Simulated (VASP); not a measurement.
# Sn (Fd-3m) in VASP: a series of runs, part 2 of 2

VASP 6.6.1.

### 3 Single point, r2SCAN

POSCAR

```
Sn
1.0
    0.0000000000      3.2840539893      3.2840539893
    3.2840539893      0.0000000000      3.2840539893
    3.2840539893      3.2840539893      0.0000000000
Sn
2
Direct
    0.5000000000      0.5000000000      0.5000000000
    0.7500000000      0.7500000000      0.7500000000
```

INCAR.step1

```
PREC = Accurate
ENCUT = 520
ISMEAR = 0
SIGMA = 0.6
LREAL = F
LASPH = T
NELM = 80
NBANDS = 21
GGA = PE
ALGO = Normal
EDIFF = 1E-4
LWAVE = T
LCHARG = F
```

INCAR.step2

```
PREC = Accurate
ENCUT = 520
EDIFF = 1E-7
ISMEAR = 0
SIGMA = 0.6
LREAL = F
LASPH = T
NELM = 80
ALGO = Normal
ISIF = 2
LWAVE = F
LCHARG = F
METAGGA = R2SCAN
LMIXTAU = T
NBANDS = 21
ISTART = 1
```

KPOINTS

```
Automatic mesh
0
Gamma
  8 8 8
```

Potentials or basis: VASP PAW PBE potentials, release 64 (Sn_d).

The run is started by

```bash
> cat potpaw_PBE.64/Sn_d/POTCAR > POTCAR
> cp INCAR.step1 INCAR
> mpirun -np 1 vasp_std > vasp.out
> cp INCAR.step2 INCAR
> mpirun -np 1 vasp_std > vasp.out
```

OUTCAR:

```text
PREC = Accurate
   ENCUT = 520
   EDIFF = 1E-7
   ISMEAR = 0
   LREAL = F
   LASPH = T
   NELM = 80
   ISIF = 2
   METAGGA = R2SCAN
   ISTART = 1

 ion  position               nearest neighbor table
   1  0.500  0.500  0.500-   2 2.84   2 2.84   2 2.84   2 2.84
   2  0.750  0.750  0.750-   1 2.84   1 2.84   1 2.84   1 2.84

  LATTYP: Found a face centered cubic cell.
 ALAT       =     6.5681079786

  Lattice vectors:

 A1 = (   0.0000000000,   3.2840539893,   3.2840539893)
 A2 = (   3.2840539893,   0.0000000000,   3.2840539893)
 A3 = (   3.2840539893,   3.2840539893,   0.0000000000)

Analysis of symmetry for initial positions (statically):
=====================================================================
 Subroutine PRICEL returns:
 Original cell was already a primitive cell.

 Routine SETGRP: Setting up the symmetry group for a
 face centered cubic supercell.

 Subroutine GETGRP returns: Found 48 space group operations
 (whereof 24 operations were pure point group operations)
 out of a pool of 48 trial point group operations.

The static configuration has the point symmetry T_d .
 The point group associated with its full space group is O_h .

Analysis of symmetry for dynamics (positions and initial velocities):
=====================================================================
 Subroutine PRICEL returns:
 Original cell was already a primitive cell.

 Routine SETGRP: Setting up the symmetry group for a
 face centered cubic supercell.

 Subroutine GETGRP returns: Found 48 space group operations
 (whereof 24 operations were pure point group operations)
 out of a pool of 48 trial point group operations.

The dynamic configuration has the point symmetry T_d .
 The point group associated with its full space group is O_h .

 Subroutine INISYM returns: Found 48 space group operations
[... 103 lines left out ...]
   ISIF   =      2    stress and relaxation
   ISYM   =      2    0-nonsym 1-usesym 2-fastsym
   POTIM  = 0.5000    time-step for ionic-motion
   TEBEG  =    0.0;   TEEND  =   0.0 temperature during run
   PSTRESS=    0.0 pullay stress
   NELECT =      28.0000    total number of electrons
   NUPDOWN=      -1.0000    fix difference up-down
   EMIN   =  10.00;   EMAX   =-10.00  energy-range for DOS
   EFERMI =   0.00;   METHOD = LEGACY
   ISMEAR =     0;   SIGMA  =   0.60  broadening in eV -4-tet -1-fermi 0-gaus
   EFERMI_NEDOS =   21; number of points for ismear=-14 and -15
   IALGO  =     38    algorithm
   IMIX   =      4    mixing-type and parameters
     AMIX     =   0.40;   BMIX     =  1.00
     AMIX_MAG =   1.60;   BMIX_MAG =  1.00
  volume/ion in A,a.u.               =      35.42       239.02
  Fermi-wavevector in a.u.,A,eV,Ry     =   1.201454  2.270419 19.639904  1.443492
  Thomas-Fermi vector in A             =   2.337263
   LORBIT       =      0    0 simple, 1 ext, 2 COOP (PROOUT), +10 PAW based schemes
   METAGGA = R2SCAN    functional components
   LHFCALC =     F    Hartree Fock is set to
   AEXX    =    0.0000 exact exchange contribution
   IVDW    =     0    specifies the selected vdW correction
   LEPSILON=     F    determine dielectric tensor
   LRPA    =     F    only Hartree local field effects (RPA)
 non-spin polarized calculation
 Gauss-broadening in eV      SIGMA  =   0.60
  energy-cutoff  :      520.00
  volume of cell :       70.84
 maximum number of plane-waves:      1924
   NGX = 17   NGY = 17   NGZ = 17

 number of electron      27.9999984 magnetization

 Free energy of the ion-electron system (eV)
  ---------------------------------------------------
  ext. energy  EPLUGINS =         0.00000000
  ---------------------------------------------------
  free energy    TOTEN  =       -49.50484567 eV

  energy without entropy =      -49.46427827  energy(sigma->0) =      -49.48456197

 E-fermi :   5.2335     XC(G=0):  -9.4243

 val. band max:        5.2018931412   @ k =   0.0000   0.0000   0.0000
 cond. band min:       5.2601163514   @ k =   0.5000   0.0000   0.0000
 fundamental gap:      0.0582232102
 Fermi energy:         5.2335025908

 k-point     1 :       0.0000    0.0000    0.0000
  band No.  band energies     occupation
      1     -17.1359      2.00000
      2     -17.1358      2.00000
      3     -17.1358      2.00000
      4     -17.0741      2.00000
      5     -17.0741      2.00000
      6     -16.7796      2.00000
[... 565 lines left out ...]
     20      14.1300      0.00000
     21      14.5964      0.00000

 [... further k-points ...]
[... 5 lines left out ...]
  --------------------------------------------------------------------------------------
  -------------------------------------------------------------------------------------
  Total        0.0507371      0.0507371      0.0507371     -0.0000000      0.0000000     -0.0000000
  in kB        1.1475607      1.1475607      1.1475607     -0.0000000      0.0000000     -0.0000000
  external PRESSURE =       1.1475607 kB  Pullay stress =       0.0000000 kB

 VOLUME and BASIS-vectors are now :
 -----------------------------------------------------------------------------
  energy-cutoff  :      520.00
  volume of cell :       70.84
      direct lattice vectors                 reciprocal lattice vectors
     0.000000000  3.284053989  3.284053989    -0.152250847  0.152250847  0.152250847
     3.284053989  0.000000000  3.284053989     0.152250847 -0.152250847  0.152250847
     3.284053989  3.284053989  0.000000000     0.152250847  0.152250847 -0.152250847

 POSITION                                       TOTAL-FORCE (eV/Angst)
 -----------------------------------------------------------------------------------
      3.28405      3.28405      3.28405         0.000000      0.000000      0.000000
      4.92608      4.92608      4.92608        -0.000000     -0.000000     -0.000000
 -----------------------------------------------------------------------------------
    total drift:                                0.000000      0.000000      0.000000

  FREE ENERGIE OF THE ION-ELECTRON SYSTEM (eV)
  ---------------------------------------------------
  free  energy   TOTEN  =       -49.5048456696 eV

  energy  without entropy=      -49.4642782681  energy(sigma->0) =      -49.48456197
```

Wall time 79 s (1 thread of Intel Xeon 8481C, shared host); peak memory 0.23 GiB.

Results:

```
Free energy            : -49.5048 eV
Pressure               : 0.1 GPa
Band gap on the k mesh : zero (filled and empty bands touch)
```

Levels at points of the mesh, in eV from the Fermi level:
```
           k point  band 10  band 11  band 12  band 13  band 14  band 15  band 16  band 17  band 18  band 19
(0.00, 0.00, 0.00)   -22.00   -10.92    -0.66    -0.03    -0.03    -0.03     2.18     2.18     2.18     5.33
(0.50, 0.00, 0.00)   -21.96    -9.28    -6.49    -1.25    -1.25     0.03     3.32     3.32     5.93     8.72
(0.50, 0.50, 0.00)   -21.94    -7.77    -7.77    -2.59    -2.59     0.92     0.92     7.89     7.89     9.53
```

Caveat: so wide a smearing shifts energies and pressures; the PAW data sets were made with another functional, which shifts forces and pressure a little; spin-orbit coupling is left out, which moves the levels of the heavy elements.

### 4 Single point, r2SCAN

POSCAR is that of step 3.

INCAR.step1

```
SYSTEM = Sn
ALGO     = Normal         ! electronic algorithm
EDIFF    = 1E-4           ! SCF threshold, eV
ENCUT    = 520            ! plane-wave cutoff, eV
GGA      = PE             ! functional
ISMEAR   = 0              ! smearing method
LASPH    = .TRUE.         ! aspherical terms in the spheres
LCHARG   = .FALSE.        ! write CHGCAR
LREAL    = .FALSE.        ! projectors in reciprocal space
LWAVE    = .TRUE.         ! write WAVECAR
NBANDS   = 21             ! bands
NELM     = 100            ! most SCF steps
PREC     = Accurate       ! precision mode
SIGMA    = 0.3            ! smearing width, eV
```

INCAR.step2

```
SYSTEM = Sn
ALGO     = Normal         ! electronic algorithm
EDIFF    = 1E-7           ! SCF threshold, eV
ENCUT    = 520            ! plane-wave cutoff, eV
ISIF     = 2              ! what is computed and relaxed
ISMEAR   = 0              ! smearing method
ISTART   = 1            
LASPH    = .TRUE.         ! aspherical terms in the spheres
LCHARG   = .FALSE.        ! write CHGCAR
LMIXTAU  = .TRUE.       
LREAL    = .FALSE.        ! projectors in reciprocal space
LWAVE    = .FALSE.        ! write WAVECAR
METAGGA  = R2SCAN         ! meta-GGA
NBANDS   = 21             ! bands
NELM     = 100            ! most SCF steps
PREC     = Accurate       ! precision mode
SIGMA    = 0.3            ! smearing width, eV
```

KPOINTS

```
k-points
0
G
  8 8 8
  0 0 0
```

The run is started by

```bash
> cat potpaw_PBE.64/Sn_d/POTCAR > POTCAR
> cp INCAR.step1 INCAR
> mpirun -np 1 vasp_std > vasp.out
> cp INCAR.step2 INCAR
> mpirun -np 1 vasp_std > vasp.out
```

Wall time 67 s (1 thread of Intel Xeon 6975P-C (Granite Rapids), shared host); peak memory 0.22 GiB.

Results (log left out):

```yaml
Free_energy: -49.4914 eV
Pressure: 0.0 GPa
Band_gap_on_the_k_mesh: zero (filled and empty bands touch)
```

Levels at points of the mesh, in eV from the Fermi level:
```
           k point  band 12  band 13  band 14  band 15  band 16  band 17
(0.00, 0.00, 0.00)    -0.61     0.02     0.02     0.02     2.24     2.24
(0.50, 0.00, 0.00)    -6.44    -1.19    -1.19     0.08     3.37     3.37
(0.50, 0.50, 0.00)    -7.72    -2.54    -2.54     0.97     0.97     7.94
```

Caveat: so wide a smearing shifts energies and pressures; the PAW data sets were made with another functional, which shifts forces and pressure a little; spin-orbit coupling is left out, which moves the levels of the heavy elements.

### 5 Single point, r2SCAN

POSCAR is that of step 4.

INCAR.step1

```
SYSTEM = Sn
PREC = Accurate ; ENCUT = 520
ISMEAR = 1 ; SIGMA = 0.01
LREAL = .FALSE. ; LASPH = .TRUE.
NELM = 100 ; NBANDS = 21
GGA = PE ; ALGO = Normal
EDIFF = 1E-4 ; LWAVE = .TRUE.
LCHARG = .FALSE.
```

INCAR.step2

```
SYSTEM = Sn
PREC = Accurate ; ENCUT = 520
EDIFF = 1E-6 ; ISMEAR = 1
SIGMA = 0.01 ; LREAL = .FALSE.
LASPH = .TRUE. ; NELM = 100
ALGO = Normal ; ISIF = 2
LWAVE = .FALSE. ; LCHARG = .FALSE.
METAGGA = R2SCAN ; LMIXTAU = .TRUE.
NBANDS = 21 ; ISTART = 1
```

KPOINTS

```
Automatic mesh
0
G
  8 8 8
  0 0 0
```

Potentials or basis: VASP PAW PBE potentials, release 64 (Sn_d).

The run is started by

```bash
> cat potpaw_PBE.64/Sn_d/POTCAR > POTCAR
> cp INCAR.step1 INCAR
> mpirun -np 1 vasp_std > vasp.out
> cp INCAR.step2 INCAR
> mpirun -np 1 vasp_std > vasp.out
```

OUTCAR:

```text
SYSTEM = Sn
   PREC = Accurate
   ENCUT = 520
   EDIFF = 1E-6
   ISMEAR = 1
   LREAL = .FALSE.
   LASPH = .TRUE.
   NELM = 100
   ISIF = 2
   METAGGA = R2SCAN
   ISTART = 1

 ion  position               nearest neighbor table
   1  0.500  0.500  0.500-   2 2.84   2 2.84   2 2.84   2 2.84
   2  0.750  0.750  0.750-   1 2.84   1 2.84   1 2.84   1 2.84

  LATTYP: Found a face centered cubic cell.
 ALAT       =     6.5681079786

  Lattice vectors:

 A1 = (   0.0000000000,   3.2840539893,   3.2840539893)
 A2 = (   3.2840539893,   0.0000000000,   3.2840539893)
 A3 = (   3.2840539893,   3.2840539893,   0.0000000000)
[... 190 lines left out ...]
      5     -17.0695      2.00000
      6     -16.7750      2.00000
[... 565 lines left out ...]
     20      14.1314      0.00000
     21      14.5988      0.00000

 [... further k-points ...]
[... 5 lines left out ...]
  --------------------------------------------------------------------------------------
  -------------------------------------------------------------------------------------
  Total       -0.0318373     -0.0318373     -0.0318373      0.0000000     -0.0000000     -0.0000000
  in kB       -0.7200886     -0.7200886     -0.7200886      0.0000000     -0.0000000     -0.0000000
  external PRESSURE =      -0.7200886 kB  Pullay stress =       0.0000000 kB

 VOLUME and BASIS-vectors are now :
 -----------------------------------------------------------------------------
  energy-cutoff  :      520.00
  volume of cell :       70.84
      direct lattice vectors                 reciprocal lattice vectors
     0.000000000  3.284053989  3.284053989    -0.152250847  0.152250847  0.152250847
     3.284053989  0.000000000  3.284053989     0.152250847 -0.152250847  0.152250847
     3.284053989  3.284053989  0.000000000     0.152250847  0.152250847 -0.152250847

 POSITION                                       TOTAL-FORCE (eV/Angst)
 -----------------------------------------------------------------------------------
      3.28405      3.28405      3.28405         0.000000      0.000000      0.000000
      4.92608      4.92608      4.92608        -0.000000     -0.000000     -0.000000
 -----------------------------------------------------------------------------------
    total drift:                                0.000000      0.000000      0.000000

  FREE ENERGIE OF THE ION-ELECTRON SYSTEM (eV)
  ---------------------------------------------------
  free  energy   TOTEN  =       -49.4877703728 eV

  energy  without entropy=      -49.4877557885  energy(sigma->0) =      -49.48776551
```

OUTCAR.step1:

```text
SYSTEM = Sn
   PREC = Accurate
   ENCUT = 520
   ISMEAR = 1
   LREAL = .FALSE.
   LASPH = .TRUE.
[... 799 lines left out ...]
      3.28405      3.28405      3.28405        -0.000000     -0.000000     -0.000000
      4.92608      4.92608      4.92608         0.000000      0.000000      0.000000
 -----------------------------------------------------------------------------------
    total drift:                                0.000000      0.000000      0.000000

  FREE ENERGIE OF THE ION-ELECTRON SYSTEM (eV)
  ---------------------------------------------------
  free  energy   TOTEN  =        -7.6709974049 eV

  energy  without entropy=       -7.6709753663  energy(sigma->0) =       -7.67099006
```

OSZICAR.step1:

```text
N       E                     dE             d eps       ncg     rms          rms(c)
DAV:   1     0.231576468258E+03    0.23158E+03   -0.14910E+04  1253   0.189E+03
DAV:   2     0.181223117476E+02   -0.21345E+03   -0.20856E+03  1238   0.460E+02
DAV:   3    -0.689543125681E+01   -0.25018E+02   -0.24899E+02  1438   0.142E+02
DAV:   4    -0.769644176099E+01   -0.80101E+00   -0.80077E+00  1383   0.287E+01
DAV:   5    -0.772389387511E+01   -0.27452E-01   -0.27452E-01  1802   0.516E+00    0.306E+00
DAV:   6    -0.768634404694E+01    0.37550E-01   -0.25341E-02  1665   0.200E+00    0.180E+00
DAV:   7    -0.766874493333E+01    0.17599E-01   -0.42432E-02  1313   0.214E+00    0.161E-01
DAV:   8    -0.767056366886E+01   -0.18187E-02   -0.57479E-03  1378   0.848E-01    0.496E-02
DAV:   9    -0.767097767731E+01   -0.41401E-03   -0.52403E-04  1076   0.162E-01    0.121E-02
DAV:  10    -0.767099740495E+01   -0.19728E-04   -0.41396E-05  1122   0.540E-02
   1 F= -.76709974E+01 E0= -.76709901E+01  d E =-.220387E-04
```

Run time: 2.3 min. Hardware: 1 thread of Intel Xeon Platinum 8259CL at 2.50GHz (Skylake/Cascade Lake), shared host; peak memory 0.22 GiB.

What came out:

- Free energy: -49.4878 eV
- Pressure: -0.1 GPa
- Band gap on the k mesh: zero (filled and empty bands touch)

Levels at points of the mesh, in eV from the Fermi level:
| k point | band 11 | band 12 | band 13 | band 14 | band 15 | band 16 | band 17 | band 18 |
| --- | --- | --- | --- | --- | --- | --- | --- | --- |
| (0.00, 0.00, 0.00) | -10.89 | -0.63 | 0.00 | 0.00 | 0.00 | 2.21 | 2.21 | 2.21 |
| (0.50, 0.00, 0.00) | -9.25 | -6.46 | -1.22 | -1.22 | 0.06 | 3.34 | 3.34 | 5.96 |
| (0.50, 0.50, 0.00) | -7.74 | -7.74 | -2.56 | -2.56 | 0.95 | 0.95 | 7.92 | 7.92 |

Caveat: the PAW data sets were made with another functional, which shifts forces and pressure a little; spin-orbit coupling is left out, which moves the levels of the heavy elements.

### 6 Overview

```tsv
smearing	gap on the mesh (eV)	pressure (GPa)
gaussian 0.03 eV	none	-0.1
gaussian 0.6 eV	none	0.1
gaussian 0.3 eV	none	0.0
methfessel-paxton 0.01 eV	none	-0.1
```

Alike in all rows: task single point; level r2SCAN; potentials or basis VASP PAW PBE potentials, release 64 (Sn_d); no spin polarisation; cell as given; k mesh 8 × 8 × 8; cutoff (eV) 520.

Caveats: the PAW data sets were made with another functional, which shifts forces and pressure a little; spin-orbit coupling is left out, which moves the levels of the heavy elements; so wide a smearing shifts energies and pressures (at least some runs).

Absolute energies hang on the potentials; compare differences alone.

The gap in the log of VASP goes by the Fermi energy; the results here count the filled bands.